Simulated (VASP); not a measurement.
# Hf (R-3m) in VASP: notebook

The runs below take Hf through electric field gradients, with LDA.

Everything below comes from runs of VASP 6.6.1. Logs are shortened: lines on timing, memory, paths and dates and some standing lists are left out, and cuts for length are marked.

## Step 1: The cell of the first run

It takes space group R-3m (No. 166, trigonal). Conventional cell: a = 3.155 Å, b = 3.155 Å, c = 7.613 Å, α = 90.00°, β = 90.00°, γ = 120.00°. Hf (site symmetry -3m) has 12 Hf at 3.12 to 3.16 Å within 4.1 Å.

## Step 2: Electric field gradients, LDA (equal xy, yz and zx shear strains of -1 %)

Input file INCAR:

```
PREC = Accurate
ENCUT = 400
EDIFF = 1E-8
ISMEAR = -1
SIGMA = 0.03
LREAL = F
LASPH = T
NELM = 120
ALGO = Normal
ISIF = 2
LWAVE = F
LCHARG = F
LEFG = T
NBANDS = 11
GGA_COMPAT = F
```

Input file KPOINTS:

```
Automatic mesh
0
Gamma
  13 13 13
```

Input file POSCAR:

```
Hf
1.0
   -0.0222000000      2.2089000000      2.2089000000
    2.2089000000     -0.0222000000      2.2089000000
    2.2089000000      2.2089000000     -0.0222000000
Hf
1
Direct
    0.0000000000      0.0000000000      0.0000000000
```

Potentials or basis: VASP PAW LDA potentials, release 64 (Hf_pv).

Started as:

```sh
$ cat potpaw_LDA.64/Hf_pv/POTCAR > POTCAR
$ mpirun -np 1 vasp_std > vasp.out
```

OUTCAR:

```text
PREC = Accurate
   ENCUT = 400
   EDIFF = 1E-8
   ISMEAR = -1
   LREAL = F
   LASPH = T
   NELM = 120
   ISIF = 2

 ion  position               nearest neighbor table
   1  0.000  0.000  0.000-

  LATTYP: Found a trigonal (rhomboedric) cell.
 ALAT       =     3.1239352202
 COS(alpha) =     0.4899250057

  Lattice vectors:

 A1 = (  -0.0222000000,   2.2089000000,   2.2089000000)
 A2 = (   2.2089000000,  -0.0222000000,   2.2089000000)
 A3 = (   2.2089000000,   2.2089000000,  -0.0222000000)

Analysis of symmetry for initial positions (statically):
=====================================================================
 Subroutine PRICEL returns:
 Original cell was already a primitive cell.

 Routine SETGRP: Setting up the symmetry group for a
 trigonal (rhombohedral) supercell.

 Subroutine GETGRP returns: Found 12 space group operations
 (whereof 12 operations were pure point group operations)
 out of a pool of 12 trial point group operations.

The static configuration has the point symmetry D_3d.

Analysis of symmetry for dynamics (positions and initial velocities):
=====================================================================
 Subroutine PRICEL returns:
 Original cell was already a primitive cell.

 Routine SETGRP: Setting up the symmetry group for a
 trigonal (rhombohedral) supercell.

 Subroutine GETGRP returns: Found 12 space group operations
 (whereof 12 operations were pure point group operations)
 out of a pool of 12 trial point group operations.

The dynamic configuration has the point symmetry D_3d.

 Subroutine INISYM returns: Found 12 space group operations
 (whereof 12 operations are pure point group operations),
 and found     1 'primitive' translations

----------------------------------------------------------------------------------------

                                     Primitive cell

  volume of cell :      21.8804

  direct lattice vectors                    reciprocal lattice vectors
    -0.022200000  2.208900000  2.208900000    -0.222972860  0.225236544  0.225236544
     2.208900000 -0.022200000  2.208900000     0.225236544 -0.222972860  0.225236544
     2.208900000  2.208900000 -0.022200000     0.225236544  0.225236544 -0.222972860

  length of vectors
     3.123935220  3.123935220  3.123935220     0.388818592  0.388818592  0.388818592

  position of ions in fractional coordinates (direct lattice)
     0.000000000  0.000000000  0.000000000

  ion indices of the primitive-cell ions
   primitive index   ion index
                 1           1

----------------------------------------------------------------------------------------

 KPOINTS: Automatic mesh

Automatic generation of k-mesh.
 Grid dimensions read from file:
 generate k-points for:   13   13   13

 Generating k-lattice:

  Cartesian coordinates                     Fractional coordinates (reciprocal lattice)
    -0.017151758  0.017325888  0.017325888     0.076923077 -0.000000000 -0.000000000
     0.017325888 -0.017151758  0.017325888    -0.000000000  0.076923077 -0.000000000
     0.017325888  0.017325888 -0.017151758    -0.000000000 -0.000000000  0.076923077

  Length of vectors
     0.029909122  0.029909122  0.029909122

  Shift w.r.t. Gamma in fractional coordinates (k-lattice)
     0.000000000  0.000000000  0.000000000

 Subroutine IBZKPT returns following result:
 ===========================================

 Found    231 irreducible k-points:

 Following reciprocal coordinates:
            Coordinates               Weight
  0.000000  0.000000  0.000000      1.000000
  0.076923 -0.000000 -0.000000      6.000000
  0.153846  0.000000 -0.000000      6.000000
  0.230769 -0.000000 -0.000000      6.000000
  0.307692  0.000000 -0.000000      6.000000
  0.384615  0.000000 -0.000000      6.000000
[... 16 lines left out ...]
  0.384615  0.153846  0.000000     12.000000
  0.461538  0.153846 -0.000000     12.000000
 [... further k-points ...]
   k-points           NKPTS =    231   k-points in BZ     NKDIM =    231   number of bands    NBANDS=     11
   number of dos      NEDOS =    301   number of ions     NIONS =      1
   total plane-waves  NPLWV =   8000
   dimension x,y,z NGX =    20 NGY =   20 NGZ =   20
   dimension x,y,z NGXF=    40 NGYF=   40 NGZF=   40
   ions per type =               1
   NGX,Y,Z   is equivalent  to a cutoff of  10.64, 10.64, 10.64 a.u.
   NGXF,Y,Z  is equivalent  to a cutoff of  21.29, 21.29, 21.29 a.u.
 SYSTEM =  unknown system
   PREC   = accura    normal or accurate (medium, high low for compatibility)
   ISTART =      0    job   : 0-new  1-cont  2-samecut
   ICHARG =      2    charge: 1-file 2-atom 10-const
   ISPIN  =      1    spin polarized calculation?
   LNONCOLLINEAR =      F non collinear calculations
   LSORBIT =      F    spin-orbit coupling
   LASPH  =      T    aspherical Exc in radial PAW
   ENCUT  =  400.0 eV  29.40 Ry    5.42 a.u.   5.09  5.09  5.09*2*pi/ulx,y,z
   NELM   =    120;   NELMIN=  2; NELMDL= -5     # of ELM steps
   EDIFF  = 0.1E-07   stopping-criterion for ELM
   LREAL  =      F    real-space projection
   EDIFFG = 0.1E-06   stopping-criterion for IOM
   NSW    =      0    number of steps for IOM
   IBRION =     -1    ionic relax: 0-MD 1-quasi-New 2-CG
   NFREE  =      0    steps in history (QN), initial steepest desc. (CG)
   ISIF   =      2    stress and relaxation
   ISYM   =      2    0-nonsym 1-usesym 2-fastsym
   POTIM  = 0.5000    time-step for ionic-motion
   TEBEG  =    0.0;   TEEND  =   0.0 temperature during run
   PSTRESS=    0.0 pullay stress
   NELECT =      10.0000    total number of electrons
   NUPDOWN=      -1.0000    fix difference up-down
   EMIN   =  10.00;   EMAX   =-10.00  energy-range for DOS
   EFERMI =   0.00;   METHOD = LEGACY
   ISMEAR =    -1;   SIGMA  =   0.03  broadening in eV -4-tet -1-fermi 0-gaus
   EFERMI_NEDOS =   21; number of points for ismear=-14 and -15
   IALGO  =     38    algorithm
   IMIX   =      4    mixing-type and parameters
     AMIX     =   0.40;   BMIX     =  1.00
     AMIX_MAG =   1.60;   BMIX_MAG =  1.00
  volume/ion in A,a.u.               =      21.88       147.66
  Fermi-wavevector in a.u.,A,eV,Ry     =   1.261022  2.382987 21.635673  1.590177
  Thomas-Fermi vector in A             =   2.394502
   LORBIT       =      0    0 simple, 1 ext, 2 COOP (PROOUT), +10 PAW based schemes
   GGA     = CA    functional components
   LHFCALC =     F    Hartree Fock is set to
   AEXX    =    0.0000 exact exchange contribution
   IVDW    =     0    specifies the selected vdW correction
   LEPSILON=     F    determine dielectric tensor
   LRPA    =     F    only Hartree local field effects (RPA)
 non-spin polarized calculation
  energy-cutoff  :      400.00
  volume of cell :       21.88
 maximum number of plane-waves:       408
   NGX = 11   NGY = 11   NGZ = 11

 number of electron      10.0000004 magnetization

 Free energy of the ion-electron system (eV)
  ---------------------------------------------------
  ext. energy  EPLUGINS =         0.00000000
  ---------------------------------------------------
  free energy    TOTEN  =       -10.61054000 eV

  energy without entropy =      -10.60580664  energy(sigma->0) =      -10.60817332

 E-fermi :   4.7665     XC(G=0): -11.5738

 val. band max:        4.7603420707   @ k =   0.3846   0.3077   0.3077
 cond. band min:       4.7796851999   @ k =  -0.2308  -0.4615   0.1538
 fundamental gap:      0.0193431292
 Fermi energy:         4.7665319220

 k-point     1 :       0.0000    0.0000    0.0000
  band No.  band energies     occupation
      1     -25.0194      2.00000
      2     -25.0194      2.00000
      3     -24.9973      2.00000
      4      -2.4485      2.00000
      5       6.0241      0.00000
      6       6.0241      0.00000
      7       6.2679      0.00000
      8       8.9389      0.00000
      9       8.9389      0.00000
     10      16.2678      0.00000
     11      16.9566      0.00000

 k-point     2 :       0.0769   -0.0000   -0.0000
  band No.  band energies     occupation
      1     -25.0716      2.00000
      2     -25.0257      2.00000
      3     -25.0064      2.00000
      4      -2.2371      2.00000
      5       5.8414      0.00000
      6       6.1169      0.00000
      7       6.3508      0.00000
      8       8.8328      0.00000
      9       8.8382      0.00000
     10      16.7283      0.00000
     11      16.9562      0.00000
[... 295 lines left out ...]
 k-point    24 :       0.4615    0.1538   -0.0000
  band No.  band energies     occupation
      1     -25.7948      2.00000
      2     -25.2282      2.00000
      3     -25.1684      2.00000
      4       1.5862      2.00000
      5       4.3213      2.00000
      6       5.3712      0.00000
      7       6.7715      0.00000
      8      10.8068      0.00000
      9      11.2516      0.00000
     10      14.5002      0.00000
     11      16.9645      0.00000

 [... further k-points ...]

------------------------ aborting loop because EDIFF is reached ----------------------------------------

  FORCE on cell =-STRESS in cart. coord.  units (eV):
  Direction    XX          YY          ZZ          XY          YZ          ZX
  --------------------------------------------------------------------------------------
  -------------------------------------------------------------------------------------
  Total       -0.7586364     -0.7586364     -0.7586364      0.0790898      0.0790898      0.0790898
  in kB      -55.5505036    -55.5505036    -55.5505036      5.7912821      5.7912821      5.7912821
  external PRESSURE =     -55.5505036 kB  Pullay stress =       0.0000000 kB

 VOLUME and BASIS-vectors are now :
 -----------------------------------------------------------------------------
  energy-cutoff  :      400.00
  volume of cell :       21.88
      direct lattice vectors                 reciprocal lattice vectors
    -0.022200000  2.208900000  2.208900000    -0.222972860  0.225236544  0.225236544
     2.208900000 -0.022200000  2.208900000     0.225236544 -0.222972860  0.225236544
     2.208900000  2.208900000 -0.022200000     0.225236544  0.225236544 -0.222972860

 POSITION                                       TOTAL-FORCE (eV/Angst)
 -----------------------------------------------------------------------------------
      0.00000      0.00000      0.00000        -0.000000      0.000000     -0.000000
 -----------------------------------------------------------------------------------
    total drift:                                0.000000      0.000000      0.000000

  FREE ENERGIE OF THE ION-ELECTRON SYSTEM (eV)
  ---------------------------------------------------
  free  energy   TOTEN  =       -10.6105400049 eV

  energy  without entropy=      -10.6058066449  energy(sigma->0) =      -10.60817332

 Electric field gradients (V/A^2)
---------------------------------------------------------------------
 ion       V_xx      V_yy      V_zz      V_xy      V_xz      V_yz
---------------------------------------------------------------------
   1       0.000     0.000    -0.000    10.867    10.867    10.867
---------------------------------------------------------------------

 Electric field gradients after diagonalization (V/A^2)
 (convention: |V_zz| > |V_xx| > |V_yy|)
----------------------------------------------------------------------
 ion       V_xx      V_yy      V_zz     asymmetry (V_yy - V_xx)/ V_zz
----------------------------------------------------------------------
   1     -10.867   -10.867    21.733       0.000
----------------------------------------------------------------------

           NMR quadrupolar parameters

 Cq : quadrupolar parameter    Cq=e*Q*V_zz/h
 eta: asymmetry parameters     (V_yy - V_xx)/ V_zz
 Q  : nuclear electric quadrupole moment in mb (millibarn)
----------------------------------------------------------------------
 ion       Cq(MHz)       eta       Q (mb)
----------------------------------------------------------------------
   1       0.053       0.000       1.000
----------------------------------------------------------------------
```

It took 25 s on 1 thread of Intel Xeon 8481C, shared host; peak memory 0.15 GiB.

What came out:

| Quantity | Value |
| --- | --- |
| Free energy | -10.6105 eV |
| Pressure | -5.6 GPa |
| Band gap on the k mesh | zero (bands 5 and 6 overlap by 1.84 eV) |
| Largest electric field gradient by atom | Hf +21.7 V/Å² |

Electric field gradients, principal values (V/Å²):
```
atom    least   middle  greatest (by size)
1 Hf  -10.867  -10.867              21.733
```

Caveat: the cell differs from its parent crystal (equal xy, yz and zx shear strains of -1 %); the cell stands under tension; without QUAD_EFG the Cq values of the log hold for a quadrupole moment of 1 mb, not for the nuclei; spin-orbit coupling is left out, which moves the levels of the heavy elements.

## Step 3: Electric field gradients, LDA (equal xy, yz and zx shear strains of -2 %)

Input file INCAR:

```
SYSTEM = Hf
ALGO     = Normal         ! electronic algorithm
EDIFF    = 1E-8           ! SCF threshold, eV
ENCUT    = 400            ! plane-wave cutoff, eV
GGA      = CA             ! functional
GGA_COMPAT= .FALSE.      
ISIF     = 2              ! what is computed and relaxed
ISMEAR   = -1             ! smearing method
LASPH    = .TRUE.         ! aspherical terms in the spheres
LCHARG   = .FALSE.        ! write CHGCAR
LEFG     = .TRUE.       
LREAL    = .FALSE.        ! projectors in reciprocal space
LWAVE    = .FALSE.        ! write WAVECAR
NBANDS   = 11             ! bands
NELM     = 120            ! most SCF steps
PREC     = Accurate       ! precision mode
SIGMA    = 0.03           ! smearing width, eV
```

Input file KPOINTS:

```
k-points
0
G
  13 13 13
  0 0 0
```

Input file POSCAR:

```
Hf
1.0
   -0.0444000000      2.1978000000      2.1978000000
    2.1978000000     -0.0444000000      2.1978000000
    2.1978000000      2.1978000000     -0.0444000000
Hf
1
Direct
    0.0000000000      0.0000000000      0.0000000000
```

Potentials or basis: VASP PAW LDA potentials, release 64 (Hf_pv).

Started as:

```sh
$ cat potpaw_LDA.64/Hf_pv/POTCAR > POTCAR
$ mpirun -np 1 vasp_std > vasp.out
```

OUTCAR:

```text
SYSTEM = Hf
   EDIFF = 1E-8
   ENCUT = 400
   GGA = CA
   ISIF = 2
   ISMEAR = -1
   LASPH = .TRUE.
   LREAL = .FALSE.
   NELM = 120
   PREC = Accurate

 ion  position               nearest neighbor table
   1  0.000  0.000  0.000-

  LATTYP: Found a trigonal (rhomboedric) cell.
 ALAT       =     3.1084756779
 COS(alpha) =     0.4797000918

  Lattice vectors:

 A1 = (  -0.0444000000,   2.1978000000,   2.1978000000)
 A2 = (   2.1978000000,  -0.0444000000,   2.1978000000)
 A3 = (   2.1978000000,   2.1978000000,  -0.0444000000)

Analysis of symmetry for initial positions (statically):
=====================================================================
 Subroutine PRICEL returns:
 Original cell was already a primitive cell.

 Routine SETGRP: Setting up the symmetry group for a
[... 518 lines left out ...]
  external PRESSURE =     -55.2636735 kB  Pullay stress =       0.0000000 kB

 VOLUME and BASIS-vectors are now :
 -----------------------------------------------------------------------------
  energy-cutoff  :      400.00
  volume of cell :       21.88
      direct lattice vectors                 reciprocal lattice vectors
    -0.044400000  2.197800000  2.197800000    -0.220719811  0.225270734  0.225270734
     2.197800000 -0.044400000  2.197800000     0.225270734 -0.220719811  0.225270734
     2.197800000  2.197800000 -0.044400000     0.225270734  0.225270734 -0.220719811

 POSITION                                       TOTAL-FORCE (eV/Angst)
 -----------------------------------------------------------------------------------
      0.00000      0.00000      0.00000        -0.000000      0.000000     -0.000000
 -----------------------------------------------------------------------------------
    total drift:                                0.000000      0.000000      0.000000

  FREE ENERGIE OF THE ION-ELECTRON SYSTEM (eV)
  ---------------------------------------------------
  free  energy   TOTEN  =       -10.6070184551 eV

  energy  without entropy=      -10.6025956933  energy(sigma->0) =      -10.60480707

 Electric field gradients (V/A^2)
---------------------------------------------------------------------
 ion       V_xx      V_yy      V_zz      V_xy      V_xz      V_yz
---------------------------------------------------------------------
   1       0.000     0.000    -0.000    20.655    20.655    20.655
---------------------------------------------------------------------

 Electric field gradients after diagonalization (V/A^2)
 (convention: |V_zz| > |V_xx| > |V_yy|)
----------------------------------------------------------------------
 ion       V_xx      V_yy      V_zz     asymmetry (V_yy - V_xx)/ V_zz
----------------------------------------------------------------------
   1     -20.655   -20.655    41.310       0.000
----------------------------------------------------------------------

           NMR quadrupolar parameters

 Cq : quadrupolar parameter    Cq=e*Q*V_zz/h
 eta: asymmetry parameters     (V_yy - V_xx)/ V_zz
 Q  : nuclear electric quadrupole moment in mb (millibarn)
----------------------------------------------------------------------
 ion       Cq(MHz)       eta       Q (mb)
----------------------------------------------------------------------
   1       0.100       0.000       1.000
----------------------------------------------------------------------
```

OSZICAR:

```text
N       E                     dE             d eps       ncg     rms          rms(c)
DAV:   1     0.994886071253E+01    0.99489E+01   -0.49473E+03  5173   0.685E+02
DAV:   2    -0.105761666968E+02   -0.20525E+02   -0.19855E+02  6363   0.137E+02
DAV:   3    -0.109616276428E+02   -0.38546E+00   -0.38069E+00  6310   0.135E+01
DAV:   4    -0.109630054311E+02   -0.13778E-02   -0.13776E-02  5878   0.999E-01
DAV:   5    -0.109630125040E+02   -0.70729E-05   -0.70720E-05  6420   0.625E-02    0.460E+01
DAV:   6    -0.107005577916E+02    0.26245E+00   -0.21487E-01  5886   0.329E+00    0.272E+01
DAV:   7    -0.106112071379E+02    0.89351E-01   -0.32963E-01  5856   0.386E+00    0.142E+00
DAV:   8    -0.106069901745E+02    0.42170E-02   -0.21623E-02  5794   0.103E+00    0.168E-01
DAV:   9    -0.106070193274E+02   -0.29153E-04   -0.28393E-04  6037   0.136E-01    0.468E-02
DAV:  10    -0.106070189283E+02    0.39910E-06   -0.14141E-05  5846   0.272E-02    0.376E-02
DAV:  11    -0.106070184544E+02    0.47396E-06   -0.13819E-06  6005   0.894E-03    0.160E-03
DAV:  12    -0.106070184551E+02   -0.72623E-09   -0.24059E-08  5791   0.139E-03
   1 F= -.10607018E+02 E0= -.10604807E+02  d E =-.442276E-02
```

stdout:

```text
POSCAR found type information on POSCAR Hf
 POSCAR found :  1 types and       1 ions
 scaLAPACK will be used
 LDA part: xc-table for (Slater(with rela. corr.)+CA(PZ))
 , standard interpolation
 POSCAR, INCAR and KPOINTS ok, starting setup
 FFT: planning ... GRIDC
 FFT: planning ... GRID_SOFT
 FFT: planning ... GRID
 WAVECAR not read
 entering main loop
ion   1
```

Run time: 16 s. Hardware: 1 thread of Intel Xeon 8481C, shared host; peak memory 0.15 GiB.

What came out:

```
Free energy                             : -10.6070 eV
Pressure                                : -5.5 GPa
Band gap on the k mesh                  : zero (bands 5 and 6 overlap by 1.86 eV)
Largest electric field gradient by atom : Hf +41.3 V/Å²
```

Levels at points of the mesh, in eV from the Fermi level:
```
           k point  band 2  band 3  band 4  band 5  band 6  band 7  band 8  band 9
(0.00, 0.00, 0.00)  -29.80  -29.76   -7.22    1.16    1.16    1.66    4.18    4.18
```

Electric field gradients, principal values (V/Å²):
| atom | least | middle | greatest (by size) |
| --- | --- | --- | --- |
| 1 Hf | -20.655 | -20.655 | 41.310 |

Caveat: the cell differs from its parent crystal (equal xy, yz and zx shear strains of -2 %); the cell stands under tension; without QUAD_EFG the Cq values of the log hold for a quadrupole moment of 1 mb, not for the nuclei; spin-orbit coupling is left out, which moves the levels of the heavy elements.

The gap in the log of VASP goes by the Fermi energy; the results here count the filled bands.